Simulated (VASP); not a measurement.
A run of VASP 6.6.1:

POSCAR

```
BaTiO3
1.0
    3.9792788192      0.0000000000      0.0000000000
    0.0000000000      3.9792788192      0.0000000000
    0.0000000000      0.0000000000      4.1799308623
Ba Ti O
1 1 3
Direct
    0.0000000000      0.0000000000     -0.0083211017
    0.5000000000      0.5000000000      0.4730201468
    0.5000000000      0.5000000000      0.0405128427
    0.5000000000      0.0000000000      0.5188940562
    0.0000000000      0.5000000000      0.5188940562
```

File INCAR.step1:

```
PREC = Accurate
ENCUT = 1480
ISMEAR = 0
SIGMA = 0.05
LREAL = False
LASPH = True
NELM = 120
NBANDS = 28
GGA = PE
ALGO = Normal
EDIFF = 1E-5
LWAVE = True
LCHARG = False
GGA_COMPAT = False
```

File INCAR.step2:

```
PREC = Accurate
ENCUT = 1480
EDIFF = 1E-6
ISMEAR = 0
SIGMA = 0.05
LREAL = False
LASPH = True
NELM = 120
ALGO = Normal
ISIF = 2
LWAVE = False
LCHARG = False
METAGGA = R2SCAN
LMIXTAU = True
NBANDS = 28
ISTART = 1
GGA_COMPAT = False
```

The input KPOINTS:

```
Automatic mesh
0
Gamma
  6 6 6
```

Potentials or basis: VASP PAW PBE potentials, release 64 (Ba_sv, Ti_sv, O_h).

Launch:

```bash
$ cat potpaw_PBE.64/Ba_sv/POTCAR potpaw_PBE.64/Ti_sv/POTCAR potpaw_PBE.64/O_h/POTCAR > POTCAR
$ cp INCAR.step1 INCAR
$ mpirun -np 1 vasp_std > vasp.out
$ cp INCAR.step2 INCAR
$ mpirun -np 1 vasp_std > vasp.out
```

Hardware: 1 thread of Intel(R) Xeon(R) 6975P-C (Granite Rapids) (shared host).

**Question.** How long does it take, and how much memory?

**Answer.** It took 10 min on 1 thread of Intel(R) Xeon(R) 6975P-C (Granite Rapids), on a shared host, peak memory 0.64 GiB. Counts: k points 40.
